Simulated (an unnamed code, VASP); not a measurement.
# Two plane-wave programs on Zr

```xyz
4
Lattice="4.5264 0.0000 0.0000 0.0000 -4.5264 0.0000 0.0000 0.0000 -4.5264" Properties=species:S:1:pos:R:3 pbc="T T T"
Zr    0.0000   -2.2632   -2.2632
Zr    2.2632    0.0000   -2.2632
Zr    2.2632   -2.2632    0.0000
Zr    0.0000    0.0000    0.0000
```

Alike in both runs: task relaxation of cell and atoms; functional PBE; k mesh 10 × 10 × 10; occupations gaussian, width 0.1 eV; no spin polarisation.

```csv
,VASP,unnamed code
version,VASP 6.6.1,unnamed code
potentials or method,"VASP PAW PBE potentials, release 64 (Zr_sv)","scalar-relativistic, plane waves, PAW"
plane-wave cutoff (eV),600,420
valence electrons in the cell,48,48
```

|  | VASP | unnamed code | unnamed code less VASP |
| --- | --- | --- | --- |
| gap on the k mesh at the Fermi level, each at its own relaxed structure (eV) | none | none | - |
| relaxed volume (Å³/atom) | 23.19 | 23.19 | 0.000 |
| relaxed length of the cell vector where the two differ most in proportion (Å) | 4.526 | 4.526 | 0.0000 |

A gap of «none» marks a metal or a gap that the smearing closes.

Noted on VASP's run: the relaxation stopped at its first step, so nothing moved; too few bands were computed for a metal, which touches its energy and stress.

Cost of the runs:

- unnamed code: 8.1 s of wall time on 1 thread of an Intel Xeon 6975P-C (Granite Rapids), started by `dft run input.yaml --threads 1 --pin off --max-ram 2560MiB --backend cpu --events-out ev --progress --plain --runs-dir out`.

Each time is that of a single run on a host shared with other jobs, which can slow it. The unnamed code's time covers its whole relaxation, of 2 steps. The unnamed code was a development build. These times show the scale of the cost.
